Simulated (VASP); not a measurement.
ZnSnP2: single point with PBE-based screened hybrid with 75 % exact exchange

ZnSnP2:

```
Zn Sn P
1.0
     4.00522    0.00000    0.00000
     0.00000    4.00522    0.00000
     0.00000    0.00000    5.62996
Zn Sn P
1 1 2
Direct
  0.00000 0.00000 0.00000
  0.50000 0.50000 0.50000
  0.00000 0.50000 0.22692
  0.50000 0.00000 0.77308
```

- Program: VASP 6.6.1
- Task: single point
- Functional: PBE-based screened hybrid with 75 % exact exchange
- Potentials or basis: VASP PAW PBE potentials, release 64 (Zn, Sn_d, P)
- Cutoff: 400 eV
- k mesh: 4 × 4 × 2
- Occupations: gaussian, width 0.01 eV
- Spin: no spin polarisation

```yaml
Pressure: -3.4 GPa
Largest_force: 0.870 eV/Å
Band_gap_on_the_k_mesh: 4.10 eV (least direct gap 4.26 eV)
```

Forces in eV/Å, atoms in the order of the input:
```
Zn   0.000  0.000  0.000
Sn   0.000  0.000  0.000
P    0.000  0.000  0.870
P    0.000  0.000 -0.870
```

Stress tensor (GPa, compression positive):
```
-3.03  0.00  0.00
 0.00 -3.03  0.00
 0.00  0.00 -4.16
```

Levels at points of the mesh, in eV from the valence-band top:
```tsv
k point	band 16	band 17	band 18	band 19	band 20	band 21
(0.00, 0.00, 0.00)	0.00	0.00	0.00	4.26	4.49	6.12
(0.50, 0.00, 0.00)	-3.79	-1.94	-1.08	5.84	7.58	8.36
(0.50, 0.50, 0.00)	-3.30	-3.30	-2.44	4.31	4.47	4.47
(0.00, 0.00, 0.50)	-2.41	-1.71	-1.71	4.89	5.63	7.21
(0.50, 0.00, 0.50)	-1.69	-1.00	-0.93	4.10	6.02	7.53
(0.50, 0.50, 0.50)	-4.11	-4.11	-3.53	7.66	7.66	7.74
```

Run time: 36 min on 1 thread of Intel Xeon 8259CL, with other jobs on the host, peak memory 0.31 GiB.

Caveat: the k points lie up to 0.56 Å⁻¹ apart; the PAW data sets were made with another functional, which shifts forces and pressure a little; spin-orbit coupling is left out, which moves the levels of the heavy elements. A k mesh can miss the band edges.
